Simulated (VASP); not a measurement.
# CrCoC6N6 (Fm-3m) in VASP: single point with PBE

Aim: the single point of CrCoC6N6 with PBE.

Everything below comes from runs of VASP 6.6.1. Logs are shortened: lines on timing, memory, paths and dates and some standing lists are left out, and cuts for length are marked.

## Step 1: The cell of the first run

The structure is cubic, space group Fm-3m (No. 225). Conventional cell: a = 10.234 Å, b = 10.234 Å, c = 10.234 Å, α = 90.00°, β = 90.00°, γ = 90.00°. Within 2.7 Å of Cr (site symmetry m-3m) lie 6 N at 2.03 Å. Co (site symmetry m-3m) has 6 C at 1.92 Å within 2.5 Å. Within 1.6 Å of C (site symmetry 4mm) lie 1 N at 1.17 Å. Within 1.6 Å of N (site symmetry 4mm) lie 1 C at 1.17 Å.

## Step 2: Single point, PBE, collinear spin, ferromagnetic start

INCAR reads:

```
SYSTEM = CrCoC6N6
ALGO     = Normal         ! electronic algorithm
EDIFF    = 1E-6           ! SCF threshold, eV
ENCUT    = 520            ! plane-wave cutoff, eV
GGA      = PE             ! functional
ISIF     = 2              ! what is computed and relaxed
ISMEAR   = 0              ! smearing method
ISPIN    = 2              ! spin polarisation
LASPH    = .True.         ! aspherical terms in the spheres
LCHARG   = .False.        ! write CHGCAR
LMAXMIX  = 4              ! l up to which the mixer works
LORBIT   = 11             ! projections on sites
LREAL    = .False.        ! projectors in reciprocal space
LWAVE    = .False.        ! write WAVECAR
MAGMOM   = 3 3 0 0 0 0 0 0 0 0 0 0 0 0 ! initial moments
NBANDS   = 54             ! bands
NELM     = 150            ! most SCF steps
PREC     = Accurate       ! precision mode
SIGMA    = 0.1            ! smearing width, eV
```

KPOINTS reads:

```
k-points
0
Gamma
  4 4 4
  0 0 0
```

POSCAR reads:

```
CrCoC6N6
1.0
    0.0000000000      5.1170000000      5.1170000000
    5.1170000000      0.0000000000      5.1170000000
    5.1170000000      5.1170000000      0.0000000000
Cr Co C N
1 1 6 6
Direct
    0.5000000000      0.5000000000      0.5000000000
    0.0000000000      0.0000000000      0.0000000000
    0.8126832100      0.1873167900      0.1873167900
    0.1873167900      0.8126832100      0.1873167900
    0.1873167900      0.1873167900      0.8126832100
    0.1873167900      0.8126832100      0.8126832100
    0.8126832100      0.1873167900      0.8126832100
    0.8126832100      0.8126832100      0.1873167900
    0.6983584100      0.3016415900      0.3016415900
    0.3016415900      0.6983584100      0.3016415900
    0.3016415900      0.3016415900      0.6983584100
    0.3016415900      0.6983584100      0.6983584100
    0.6983584100      0.3016415900      0.6983584100
    0.6983584100      0.6983584100      0.3016415900
```

Potentials or basis: VASP PAW PBE potentials, release 64 (Cr_pv, Co, C, N).

Run with:

```console
> cat potpaw_PBE.64/Cr_pv/POTCAR potpaw_PBE.64/Co/POTCAR potpaw_PBE.64/C/POTCAR potpaw_PBE.64/N/POTCAR > POTCAR
> mpirun -np 1 vasp_std > vasp.out
```

OUTCAR:

```text
SYSTEM = CrCoC6N6
   EDIFF = 1E-6
   ENCUT = 520
   GGA = PE
   ISIF = 2
   ISMEAR = 0
   ISPIN = 2
   LASPH = .True.
   LORBIT = 11
   LREAL = .False.
   NELM = 150
   PREC = Accurate

 ion  position               nearest neighbor table
   1  0.500  0.500  0.500-   9 2.03  10 2.03  11 2.03  12 2.03  13 2.03  14 2.03
   2  0.000  0.000  0.000-   3 1.92   4 1.92   5 1.92   6 1.92   7 1.92   8 1.92
   3  0.813  0.187  0.187-   9 1.17   2 1.92
   4  0.187  0.813  0.187-  10 1.17   2 1.92
   5  0.187  0.187  0.813-  11 1.17   2 1.92
   6  0.187  0.813  0.813-  12 1.17   2 1.92
   7  0.813  0.187  0.813-  13 1.17   2 1.92
   8  0.813  0.813  0.187-  14 1.17   2 1.92
   9  0.698  0.302  0.302-   3 1.17   1 2.03
  10  0.302  0.698  0.302-   4 1.17   1 2.03
  11  0.302  0.302  0.698-   5 1.17   1 2.03
  12  0.302  0.698  0.698-   6 1.17   1 2.03
  13  0.698  0.302  0.698-   7 1.17   1 2.03
  14  0.698  0.698  0.302-   8 1.17   1 2.03

  LATTYP: Found a face centered cubic cell.
 ALAT       =    10.2340000000

  Lattice vectors:

 A1 = (   0.0000000000,   5.1170000000,   5.1170000000)
 A2 = (   5.1170000000,   0.0000000000,   5.1170000000)
 A3 = (   5.1170000000,   5.1170000000,   0.0000000000)

Analysis of symmetry for initial positions (statically):
=====================================================================
 Subroutine PRICEL returns:
 Original cell was already a primitive cell.

 Routine SETGRP: Setting up the symmetry group for a
 face centered cubic supercell.

 Subroutine GETGRP returns: Found 48 space group operations
 (whereof 48 operations were pure point group operations)
 out of a pool of 48 trial point group operations.

The static configuration has the point symmetry O_h .

Analysis of symmetry for dynamics (positions and initial velocities):
=====================================================================
 Subroutine PRICEL returns:
 Original cell was already a primitive cell.

 Routine SETGRP: Setting up the symmetry group for a
 face centered cubic supercell.

 Subroutine GETGRP returns: Found 48 space group operations
 (whereof 48 operations were pure point group operations)
 out of a pool of 48 trial point group operations.

The dynamic configuration has the point symmetry O_h .

Analysis of structural, dynamic, and magnetic symmetry:
=====================================================================
 Subroutine PRICEL returns:
 Original cell was already a primitive cell.

 Routine SETGRP: Setting up the symmetry group for a
 face centered cubic supercell.

 Subroutine GETGRP returns: Found 48 space group operations
 (whereof 48 operations were pure point group operations)
 out of a pool of 48 trial point group operations.

The overall configuration has the point symmetry O_h .

 Subroutine INISYM returns: Found 48 space group operations
 (whereof 48 operations are pure point group operations),
 and found     1 'primitive' translations

----------------------------------------------------------------------------------------

                                     Primitive cell

  volume of cell :     267.9639

  direct lattice vectors                    reciprocal lattice vectors
     0.000000000  5.117000000  5.117000000    -0.097713504  0.097713504  0.097713504
     5.117000000  0.000000000  5.117000000     0.097713504 -0.097713504  0.097713504
     5.117000000  5.117000000  0.000000000     0.097713504  0.097713504 -0.097713504

  length of vectors
     7.236530799  7.236530799  7.236530799     0.169244754  0.169244754  0.169244754

  position of ions in fractional coordinates (direct lattice)
     0.500000000  0.500000000  0.500000000
     0.000000000  0.000000000  0.000000000
     0.812683210  0.187316790  0.187316790
     0.187316790  0.812683210  0.187316790
     0.187316790  0.187316790  0.812683210
     0.187316790  0.812683210  0.812683210
     0.812683210  0.187316790  0.812683210
     0.812683210  0.812683210  0.187316790
     0.698358410  0.301641590  0.301641590
     0.301641590  0.698358410  0.301641590
     0.301641590  0.301641590  0.698358410
     0.301641590  0.698358410  0.698358410
     0.698358410  0.301641590  0.698358410
     0.698358410  0.698358410  0.301641590

  ion indices of the primitive-cell ions
   primitive index   ion index
[... 52 lines left out ...]
   number of dos      NEDOS =    301   number of ions     NIONS =     14
   total plane-waves  NPLWV = 157464
   dimension x,y,z NGX =    54 NGY =   54 NGZ =   54
   dimension x,y,z NGXF=   108 NGYF=  108 NGZF=  108
   ions per type =               1   1   6   6
   NGX,Y,Z   is equivalent  to a cutoff of  12.41, 12.41, 12.41 a.u.
   NGXF,Y,Z  is equivalent  to a cutoff of  24.81, 24.81, 24.81 a.u.
 SYSTEM =  CrCoC6N6
   PREC   = accura    normal or accurate (medium, high low for compatibility)
   ISTART =      0    job   : 0-new  1-cont  2-samecut
   ICHARG =      2    charge: 1-file 2-atom 10-const
   ISPIN  =      2    spin polarized calculation?
   LNONCOLLINEAR =      F non collinear calculations
   LSORBIT =      F    spin-orbit coupling
   LASPH  =      T    aspherical Exc in radial PAW
   ENCUT  =  520.0 eV  38.22 Ry    6.18 a.u.  13.46 13.46 13.46*2*pi/ulx,y,z
   NELM   =    150;   NELMIN=  2; NELMDL= -5     # of ELM steps
   EDIFF  = 0.1E-05   stopping-criterion for ELM
   LREAL  =      F    real-space projection
   EDIFFG = 0.1E-04   stopping-criterion for IOM
   NSW    =      0    number of steps for IOM
   IBRION =     -1    ionic relax: 0-MD 1-quasi-New 2-CG
   NFREE  =      0    steps in history (QN), initial steepest desc. (CG)
   ISIF   =      2    stress and relaxation
   ISYM   =      2    0-nonsym 1-usesym 2-fastsym
   POTIM  = 0.5000    time-step for ionic-motion
   TEBEG  =    0.0;   TEEND  =   0.0 temperature during run
   PSTRESS=    0.0 pullay stress
   NELECT =      75.0000    total number of electrons
   NUPDOWN=      -1.0000    fix difference up-down
   EMIN   =  10.00;   EMAX   =-10.00  energy-range for DOS
   EFERMI =   0.00;   METHOD = LEGACY
   ISMEAR =     0;   SIGMA  =   0.10  broadening in eV -4-tet -1-fermi 0-gaus
   EFERMI_NEDOS =   21; number of points for ismear=-14 and -15
   IALGO  =     38    algorithm
   IMIX   =      4    mixing-type and parameters
     AMIX     =   0.40;   BMIX     =  1.00
     AMIX_MAG =   1.60;   BMIX_MAG =  1.00
  volume/ion in A,a.u.               =      19.14       129.16
  Fermi-wavevector in a.u.,A,eV,Ry     =   1.070869  2.023650 15.602634  1.146761
  Thomas-Fermi vector in A             =   2.206593
   LORBIT       =     11    0 simple, 1 ext, 2 COOP (PROOUT), +10 PAW based schemes
   GGA     = PE    functional components
   LHFCALC =     F    Hartree Fock is set to
   AEXX    =    0.0000 exact exchange contribution
   IVDW    =     0    specifies the selected vdW correction
   LEPSILON=     F    determine dielectric tensor
   LRPA    =     F    only Hartree local field effects (RPA)
 spin polarized calculation
 Gauss-broadening in eV      SIGMA  =   0.10
  energy-cutoff  :      520.00
  volume of cell :      267.96
 maximum number of plane-waves:      7243
 NGX is ok and might be reduce to    54
   NGX = 27   NGY = 27   NGZ = 27

 number of electron      75.0000023 magnetization       3.0002121

 Free energy of the ion-electron system (eV)
  ---------------------------------------------------
  ext. energy  EPLUGINS =         0.00000000
  ---------------------------------------------------
  free energy    TOTEN  =      -119.42716664 eV

  energy without entropy =     -119.42716664  energy(sigma->0) =     -119.42716664

 E-fermi :  -1.5303     XC(G=0):  -7.0393

 val. band max:       -2.0449671969   @ k =   0.0000   0.0000   0.0000
 cond. band min:       0.2364870567   @ k =   0.0000   0.0000   0.0000
 fundamental gap:      2.2814542536
 Fermi energy:        -1.5303105582

 spin component 1

 k-point     1 :       0.0000    0.0000    0.0000
  band No.  band energies     occupation
      1     -45.8913      1.00000
      2     -45.8911      1.00000
      3     -45.8911      1.00000
      4     -18.8719      1.00000
      5     -18.5961      1.00000
      6     -18.5961      1.00000
[... 405 lines left out ...]
     48       3.7807      0.00000
     49       3.7807      0.00000
 Fermi energy:        -1.5303105582

 spin component 2

 k-point     1 :       0.0000    0.0000    0.0000
  band No.  band energies     occupation
      1     -43.1248      1.00000
      2     -43.1248      1.00000
      3     -43.1247      1.00000
      4     -18.8572      1.00000
      5     -18.5862      1.00000
      6     -18.5862      1.00000
[... 405 lines left out ...]
     48       3.8361      0.00000
     49       3.8871      0.00000
 [bands above 49 left out]

------------------------ aborting loop because EDIFF is reached ----------------------------------------

  FORCE on cell =-STRESS in cart. coord.  units (eV):
  Direction    XX          YY          ZZ          XY          YZ          ZX
  --------------------------------------------------------------------------------------
  -------------------------------------------------------------------------------------
  Total       -5.5623099     -5.5623099     -5.5623099      0.0000000      0.0000000     -0.0000000
  in kB      -33.2574939    -33.2574939    -33.2574939      0.0000000      0.0000000     -0.0000000
  external PRESSURE =     -33.2574939 kB  Pullay stress =       0.0000000 kB

 VOLUME and BASIS-vectors are now :
 -----------------------------------------------------------------------------
  energy-cutoff  :      520.00
  volume of cell :      267.96
      direct lattice vectors                 reciprocal lattice vectors
     0.000000000  5.117000000  5.117000000    -0.097713504  0.097713504  0.097713504
     5.117000000  0.000000000  5.117000000     0.097713504 -0.097713504  0.097713504
     5.117000000  5.117000000  0.000000000     0.097713504  0.097713504 -0.097713504

 POSITION                                       TOTAL-FORCE (eV/Angst)
 -----------------------------------------------------------------------------------
      5.11700      5.11700      5.11700         0.000000      0.000000      0.000000
      0.00000      0.00000      0.00000         0.000000      0.000000      0.000000
      1.91700      5.11700      5.11700        -0.414366      0.000000      0.000000
      5.11700      1.91700      5.11700         0.000000     -0.414366      0.000000
      5.11700      5.11700      1.91700         0.000000      0.000000     -0.414366
      8.31700      5.11700      5.11700         0.414366      0.000000      0.000000
      5.11700      8.31700      5.11700         0.000000      0.414366      0.000000
      5.11700      5.11700      8.31700         0.000000      0.000000      0.414366
      3.08700      5.11700      5.11700         0.154837      0.000000      0.000000
      5.11700      3.08700      5.11700         0.000000      0.154837      0.000000
      5.11700      5.11700      3.08700         0.000000      0.000000      0.154837
      7.14700      5.11700      5.11700        -0.154837      0.000000      0.000000
      5.11700      7.14700      5.11700         0.000000     -0.154837      0.000000
      5.11700      5.11700      7.14700         0.000000      0.000000     -0.154837
 -----------------------------------------------------------------------------------
    total drift:                               -0.000000     -0.000000      0.000000

  FREE ENERGIE OF THE ION-ELECTRON SYSTEM (eV)
  ---------------------------------------------------
  free  energy   TOTEN  =      -119.4271666414 eV

  energy  without entropy=     -119.4271666414  energy(sigma->0) =     -119.42716664

 total charge

# of ion       s       p       d       tot
------------------------------------------
    1        0.294   6.361   3.918  10.573
    2        0.511   0.949   7.345   8.805
    3        0.943   1.618   0.000   2.561
    4        0.943   1.618   0.000   2.561
    5        0.943   1.618   0.000   2.561
    6        0.943   1.618   0.000   2.561
    7        0.943   1.618   0.000   2.561
    8        0.943   1.618   0.000   2.561
    9        1.296   2.600   0.000   3.895
   10        1.296   2.600   0.000   3.895
   11        1.296   2.600   0.000   3.895
   12        1.296   2.600   0.000   3.895
   13        1.296   2.600   0.000   3.895
   14        1.296   2.600   0.000   3.895
--------------------------------------------------
tot         14.236  32.619  11.262  58.118

 magnetization (x)

# of ion       s       p       d       tot
------------------------------------------
    1        0.018   0.027   2.631   2.675
    2       -0.002  -0.005   0.045   0.038
    3        0.002   0.036   0.000   0.038
    4        0.002   0.036   0.000   0.038
    5        0.002   0.036   0.000   0.038
    6        0.002   0.036   0.000   0.038
    7        0.002   0.036   0.000   0.038
    8        0.002   0.036   0.000   0.038
    9       -0.007  -0.031   0.000  -0.038
   10       -0.007  -0.031   0.000  -0.038
   11       -0.007  -0.031   0.000  -0.038
   12       -0.007  -0.031   0.000  -0.038
   13       -0.007  -0.031   0.000  -0.038
   14       -0.007  -0.031   0.000  -0.038
--------------------------------------------------
tot         -0.012   0.054   2.675   2.717
```

Wall time 21 min (1 thread of Oxide Virtual Turin-like, shared host); peak memory 0.58 GiB.

Results:

```
Free energy                                           : -119.4272 eV
Pressure                                              : -3.3 GPa
Largest force                                         : 0.414 eV/Å
Band gap on the k mesh                                : 2.28 eV
Net moment                                            : 3.00 μB per cell
Site moments                                          : Cr +2.67; Co +0.04; C +0.04; N -0.04 μB
Valence electrons inside the program's atomic spheres : Cr 10.57; Co 8.80; C 2.56; N 3.90
```

Forces on the atoms (eV/Å):
```
Cr   0.000  0.000  0.000
Co   0.000  0.000  0.000
C   -0.414  0.000  0.000
C    0.000 -0.414  0.000
C    0.000  0.000 -0.414
C    0.414  0.000  0.000
C    0.000  0.414  0.000
C    0.000  0.000  0.414
N    0.155  0.000  0.000
N    0.000  0.155  0.000
N    0.000  0.000  0.155
N   -0.155  0.000  0.000
N    0.000 -0.155  0.000
N    0.000  0.000 -0.155
```

Caveat: the cell stands under tension. A k mesh can miss the band edges.
